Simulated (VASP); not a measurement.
# Al2NF3 (P-3m1) in VASP: further runs

Runs on Al2NF3. Level: PBE. Tasks: single point, relaxation of cell and atoms.

Everything below comes from runs of VASP 6.6.1. Logs are shortened: lines on timing, memory, paths and dates and some standing lists are left out, and cuts for length are marked.

## (1) The cell of the first run

It takes space group P-3m1 (No. 164, trigonal). The conventional cell has a = 3.073 Å, b = 3.073 Å, c = 6.762 Å, α = 90.00°, β = 90.00°, γ = 120.00°. Within 2.5 Å of Al (site symmetry 3m) lie 3 F at 1.89 Å and 3 N at 2.13 Å. Within 2.8 Å of N (site symmetry -3m) lie 6 Al at 2.13 Å and 6 F at 2.56 Å. Within 2.6 Å of F (site symmetry 3m) lie 3 Al at 1.89 Å and 3 F at 2.35 Å and 3 N at 2.56 Å. Within 3.1 Å of F (site symmetry -3m) lie 12 F at 2.35 to 3.07 Å and 6 Al at 2.82 Å.

The cell was generated, and may not be a known phase.

## (2) Single point, PBE

INCAR

```
ALGO     = Normal         # electronic algorithm
EDIFF    = 1E-6           # SCF threshold, eV
ENCUT    = 520            # plane-wave cutoff, eV
GGA      = PE             # functional
ISIF     = 2              # what is computed and relaxed
ISMEAR   = 0              # smearing method
LASPH    = True           # aspherical terms in the spheres
LCHARG   = True           # write CHGCAR
LELF     = True           # ELF
LREAL    = False          # projectors in reciprocal space
LVHAR    = True         
LWAVE    = False          # write WAVECAR
NBANDS   = 25             # bands
NELM     = 60             # most SCF steps
PREC     = Accurate       # precision mode
SIGMA    = 0.1            # smearing width, eV
```

KPOINTS

```
k-points
0
Gamma
  6 6 4
```

POSCAR

```
Al2NF3
1.0
    3.0730172740      0.0000000000      0.0000000000
   -1.5365086370      2.6613110255      0.0000000000
    0.0000000000      0.0000000000      6.7617983701
Al N F
2 1 3
Direct
    0.3333333333      0.6666666667      0.1750687342
    0.6666666667      0.3333333333      0.8249312658
    0.0000000000      0.0000000000      0.0000000000
    0.3333333333      0.6666666667      0.7272350776
    0.6666666667      0.3333333333      0.2727649224
    0.0000000000      0.0000000000      0.5000000000
```

Potentials or basis: VASP PAW PBE potentials, release 64 (Al, N, F).

Launch:

```bash
cat potpaw_PBE.64/Al/POTCAR potpaw_PBE.64/N/POTCAR potpaw_PBE.64/F/POTCAR > POTCAR
mpirun -np 1 vasp_std > vasp.out
```

OUTCAR:

```text
EDIFF = 1E-6
   ENCUT = 520
   GGA = PE
   ISIF = 2
   ISMEAR = 0
   LASPH = True
   LREAL = False
   NELM = 60
   PREC = Accurate

 ion  position               nearest neighbor table
   1  0.333  0.667  0.175-   5 1.89   5 1.89   5 1.89   3 2.13   3 2.13   3 2.13   2 2.96   2 2.96
                             2 2.96
   2  0.667  0.333  0.825-   4 1.89   4 1.89   4 1.89   3 2.13   3 2.13   3 2.13   1 2.96   1 2.96
                             1 2.96
   3  0.000  0.000  0.000-   1 2.13   2 2.13   1 2.13   2 2.13   2 2.13   1 2.13
   4  0.333  0.667  0.727-   2 1.89   2 1.89   2 1.89
   5  0.667  0.333  0.273-   1 1.89   1 1.89   1 1.89
   6  0.000  0.000  0.500-

  LATTYP: Found a hexagonal cell.
 ALAT       =     3.0730172740
 C/A-ratio  =     2.2003775987

  Lattice vectors:

 A1 = (   3.0730172740,   0.0000000000,   0.0000000000)
 A2 = (  -1.5365086370,   2.6613110255,   0.0000000000)
 A3 = (   0.0000000000,   0.0000000000,   6.7617983701)

Analysis of symmetry for initial positions (statically):
=====================================================================
 Subroutine PRICEL returns:
 Original cell was already a primitive cell.

 Routine SETGRP: Setting up the symmetry group for a
 hexagonal supercell.

 Subroutine GETGRP returns: Found 12 space group operations
 (whereof 12 operations were pure point group operations)
 out of a pool of 24 trial point group operations.

The static configuration has the point symmetry D_3d.

Analysis of symmetry for dynamics (positions and initial velocities):
=====================================================================
 Subroutine PRICEL returns:
 Original cell was already a primitive cell.

 Routine SETGRP: Setting up the symmetry group for a
 hexagonal supercell.

 Subroutine GETGRP returns: Found 12 space group operations
 (whereof 12 operations were pure point group operations)
 out of a pool of 24 trial point group operations.

The dynamic configuration has the point symmetry D_3d.

 Subroutine INISYM returns: Found 12 space group operations
 (whereof 12 operations are pure point group operations),
 and found     1 'primitive' translations

----------------------------------------------------------------------------------------

                                     Primitive cell

[... 97 lines left out ...]
   EDIFF  = 0.1E-05   stopping-criterion for ELM
   LREAL  =      F    real-space projection
   EDIFFG = 0.1E-04   stopping-criterion for IOM
   NSW    =      0    number of steps for IOM
   IBRION =     -1    ionic relax: 0-MD 1-quasi-New 2-CG
   NFREE  =      0    steps in history (QN), initial steepest desc. (CG)
   ISIF   =      2    stress and relaxation
   ISYM   =      2    0-nonsym 1-usesym 2-fastsym
   POTIM  = 0.5000    time-step for ionic-motion
   TEBEG  =    0.0;   TEEND  =   0.0 temperature during run
   PSTRESS=    0.0 pullay stress
   NELECT =      32.0000    total number of electrons
   NUPDOWN=      -1.0000    fix difference up-down
   EMIN   =  10.00;   EMAX   =-10.00  energy-range for DOS
   EFERMI =   0.00;   METHOD = LEGACY
   ISMEAR =     0;   SIGMA  =   0.10  broadening in eV -4-tet -1-fermi 0-gaus
   EFERMI_NEDOS =   21; number of points for ismear=-14 and -15
   IALGO  =     38    algorithm
   IMIX   =      4    mixing-type and parameters
     AMIX     =   0.40;   BMIX     =  1.00
     AMIX_MAG =   1.60;   BMIX_MAG =  1.00
  volume/ion in A,a.u.               =       9.22        62.20
  Fermi-wavevector in a.u.,A,eV,Ry     =   1.364218  2.577999 25.321688  1.861092
  Thomas-Fermi vector in A             =   2.490553
   LORBIT       =      0    0 simple, 1 ext, 2 COOP (PROOUT), +10 PAW based schemes
   GGA     = PE    functional components
   LHFCALC =     F    Hartree Fock is set to
   AEXX    =    0.0000 exact exchange contribution
   IVDW    =     0    specifies the selected vdW correction
   LEPSILON=     F    determine dielectric tensor
   LRPA    =     F    only Hartree local field effects (RPA)
 non-spin polarized calculation
 Gauss-broadening in eV      SIGMA  =   0.10
  energy-cutoff  :      520.00
  volume of cell :       55.30
 maximum number of plane-waves:      1502
 NGX is ok and might be reduce to    24

 number of electron      31.9999982 magnetization

 Free energy of the ion-electron system (eV)
  ---------------------------------------------------
  ext. energy  EPLUGINS =         0.00000000
  ---------------------------------------------------
  free energy    TOTEN  =       -32.78124954 eV

  energy without entropy =      -32.78124954  energy(sigma->0) =      -32.78124954

 E-fermi :   6.5065     XC(G=0): -11.1937

 val. band max:        6.0308001577   @ k =   0.0000   0.0000   0.0000
 cond. band min:       8.5966182952   @ k =   0.0000   0.0000   0.0000
 fundamental gap:      2.5658181374
 Fermi energy:         6.5065208000

 k-point     1 :       0.0000    0.0000    0.0000
  band No.  band energies     occupation
      1     -19.9815      2.00000
      2     -19.8453      2.00000
      3     -13.2965      2.00000
      4      -9.3915      2.00000
      5      -1.3917      2.00000
      6      -1.0652      2.00000
[... 661 lines left out ...]
     24      17.1434      0.00000
     25      19.3837      0.00000

------------------------ aborting loop because EDIFF is reached ----------------------------------------

  FORCE on cell =-STRESS in cart. coord.  units (eV):
  Direction    XX          YY          ZZ          XY          YZ          ZX
  --------------------------------------------------------------------------------------
  -------------------------------------------------------------------------------------
  Total       -0.0039256     -0.0039256     -0.1200096      0.0000000      0.0000000      0.0000000
  in kB       -0.1137341     -0.1137341     -3.4769911      0.0000000      0.0000000      0.0000000
  external PRESSURE =      -1.2348197 kB  Pullay stress =       0.0000000 kB

 VOLUME and BASIS-vectors are now :
 -----------------------------------------------------------------------------
  energy-cutoff  :      520.00
  volume of cell :       55.30
      direct lattice vectors                 reciprocal lattice vectors
     3.073017274  0.000000000  0.000000000     0.325413075  0.187877326  0.000000000
    -1.536508637  2.661311025  0.000000000     0.000000000  0.375754653  0.000000000
     0.000000000  0.000000000  6.761798370     0.000000000  0.000000000  0.147889651

 POSITION                                       TOTAL-FORCE (eV/Angst)
 -----------------------------------------------------------------------------------
     -0.00000      1.77421      1.18378        -0.000000      0.000000      0.025612
      1.53651      0.88710      5.57802         0.000000     -0.000000     -0.025612
      0.00000      0.00000      0.00000        -0.000000      0.000000      0.000000
     -0.00000      1.77421      4.91742        -0.000000      0.000000      0.020676
      1.53651      0.88710      1.84438         0.000000     -0.000000     -0.020676
      0.00000      0.00000      3.38090        -0.000000      0.000000      0.000000
 -----------------------------------------------------------------------------------
    total drift:                                0.000000     -0.000000     -0.000000

  FREE ENERGIE OF THE ION-ELECTRON SYSTEM (eV)
  ---------------------------------------------------
  free  energy   TOTEN  =       -32.7812495358 eV

  energy  without entropy=      -32.7812495358  energy(sigma->0) =      -32.78124954
```

OSZICAR:

```text
N       E                     dE             d eps       ncg     rms          rms(c)
DAV:   1     0.155162849831E+03    0.15516E+03   -0.17240E+04  1200   0.123E+03
DAV:   2    -0.291414180500E+02   -0.18430E+03   -0.17284E+03  1522   0.284E+02
DAV:   3    -0.372865823343E+02   -0.81452E+01   -0.81008E+01  1440   0.569E+01
DAV:   4    -0.373444626199E+02   -0.57880E-01   -0.57864E-01  1406   0.556E+00
DAV:   5    -0.373451319051E+02   -0.66929E-03   -0.66926E-03  1489   0.604E-01    0.118E+01
DAV:   6    -0.329156231194E+02    0.44295E+01   -0.10452E+01  1405   0.226E+01    0.403E+00
DAV:   7    -0.328368627326E+02    0.78760E-01   -0.63154E-01  1352   0.539E+00    0.266E+00
DAV:   8    -0.327825698104E+02    0.54293E-01   -0.99935E-02  1445   0.236E+00    0.555E-01
DAV:   9    -0.327804761995E+02    0.20936E-02   -0.95797E-03  1499   0.869E-01    0.260E-01
DAV:  10    -0.327810210925E+02   -0.54489E-03   -0.15294E-03  1353   0.225E-01    0.166E-01
DAV:  11    -0.327812615117E+02   -0.24042E-03   -0.37221E-04  1321   0.162E-01    0.309E-02
DAV:  12    -0.327812488103E+02    0.12701E-04   -0.33982E-05  1481   0.609E-02    0.752E-03
DAV:  13    -0.327812495358E+02   -0.72550E-06   -0.76052E-06  1364   0.186E-02
   1 F= -.32781250E+02 E0= -.32781250E+02  d E =-.453390E-12
```

Wall time 11 s (1 thread of Intel Xeon 6975P-C (Granite Rapids), shared host); peak memory 0.17 GiB.

What came out:

```yaml
Free_energy: -32.7812 eV
Pressure: -0.1 GPa
Largest_force: 0.026 eV/Å
Band_gap_on_the_k_mesh: 2.57 eV
```

Forces on the atoms (eV/Å):
```
Al   0.000  0.000  0.026
Al   0.000  0.000 -0.026
N    0.000  0.000  0.000
F    0.000  0.000  0.021
F    0.000  0.000 -0.021
F    0.000  0.000  0.000
```

(Continued in part 2 of 2.)

The gap in the log of VASP goes by the Fermi energy; the results here count the filled bands.